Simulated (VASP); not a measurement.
Here is a VASP 6.6.1 calculation.

File INCAR:

```
SYSTEM = TePb
PREC     = Accurate       ! precision mode
ENCUT    = 500            ! plane-wave cutoff, eV
EDIFF    = 1E-6           ! SCF threshold, eV
ISMEAR   = 0              ! smearing method
SIGMA    = 0.01           ! smearing width, eV
LREAL    = .FALSE.        ! projectors in reciprocal space
LASPH    = .TRUE.         ! aspherical terms in the spheres
NELM     = 120            ! most SCF steps
ALGO     = Normal         ! electronic algorithm
ISIF     = 2              ! what is computed and relaxed
LWAVE    = .FALSE.        ! write WAVECAR
LCHARG   = .TRUE.         ! write CHGCAR
GGA      = PE             ! functional
LELF     = .TRUE.         ! ELF
LVHAR    = .TRUE.       
NBANDS   = 28             ! bands
GGA_COMPAT= .FALSE.
```

Contents of KPOINTS:

```
regular mesh
0
G
  6 6 2
  0 0 0
```

POSCAR

```
TePb
1.0
    5.4984073890      0.0000000000      0.0000000000
   -2.7492036945      4.7617604792      0.0000000000
    0.0000000000      0.0000000000      6.5753564486
Pb Te
2 2
Direct
    0.3333333333      0.6666666667     -0.0620409646
    0.6666666667      0.3333333333      0.4379590354
    0.3333333333      0.6666666667      0.4370409646
    0.6666666667      0.3333333333      0.9370409646
```

Potentials or basis: VASP PAW PBE potentials, release 64 (Pb_d, Te).

Command:

```bash
$ cat potpaw_PBE.64/Pb_d/POTCAR potpaw_PBE.64/Te/POTCAR > POTCAR
$ mpirun -np 1 vasp_std > vasp.out
```

Estimate the band gap on the k mesh.

1.10 eV.

What does it give for the pressure?

1.0 GPa.

Forces on the atoms (eV/Å):
```
Pb   0.000  0.000  0.002
Pb   0.000  0.000  0.002
Te   0.000  0.000 -0.002
Te   0.000  0.000 -0.002
```

Caveat: the k points lie up to 0.48 Å⁻¹ apart; the structure was generated, so it needn't be the stable form of TePb; spin-orbit coupling is left out, which moves the levels of the heavy elements. A k mesh can miss the band edges.

The PBE single point behind this (4 atoms in its input) took 37 s of wall time on one MPI rank of Intel Xeon Platinum 8559C (Emerald Rapids). The host was shared with other jobs.
